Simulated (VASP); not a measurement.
Input of a VASP 6.6.1 run:

The input INCAR:

```
SYSTEM = Br
ALGO = Normal
EDIFF = 1E-7
EDIFFG = -0.005
ENCUT = 500
GGA = PE
GGA_COMPAT = .FALSE.
IBRION = 2
ISIF = 3
ISMEAR = -1
LASPH = .TRUE.
LCHARG = .FALSE.
LREAL = .FALSE.
LWAVE = .FALSE.
NELM = 120
NELMIN = 4
NSW = 32
PREC = Accurate
PSTRESS = 250.0
SIGMA = 0.1
```

The input KPOINTS:

```
k-points
0
G
  16 16 16
  0 0 0
```

POSCAR

```
Br
1.0
   -1.6757651531      1.6757651531      1.6757651531
    1.6757651531     -1.6757651531      1.6757651531
    1.6757651531      1.6757651531     -1.6757651531
Br
1
Direct
    0.0000000000      0.0000000000      0.0000000000
```

Potentials or basis: VASP PAW PBE potentials, release 64 (Br).

Command:

```console
$ cat potpaw_PBE.64/Br/POTCAR > POTCAR
$ mpirun -np 1 vasp_std > vasp.out
```

Task: Estimate the band gap on the k mesh.

Result: Zero (an odd number of electrons rules out a gap without spin polarisation).

Final structure:
```yaml
crystal:
  lattice:
    - [-1.67577, 1.67577, 1.67577]
    - [1.67577, -1.67577, 1.67577]
    - [1.67577, 1.67577, -1.67577]
  atoms:
    - { symbol: Br, position: [0.00000, 0.00000, 0.00000] }
```

Caveat: an odd number of electrons without spin polarisation forces a metal; a magnetic or distorted state may lie lower.

The PBE cell relaxation behind this took 13 s (wall time) on one MPI rank of Intel Xeon 8481C. The host was shared with other jobs, which can slow a run.
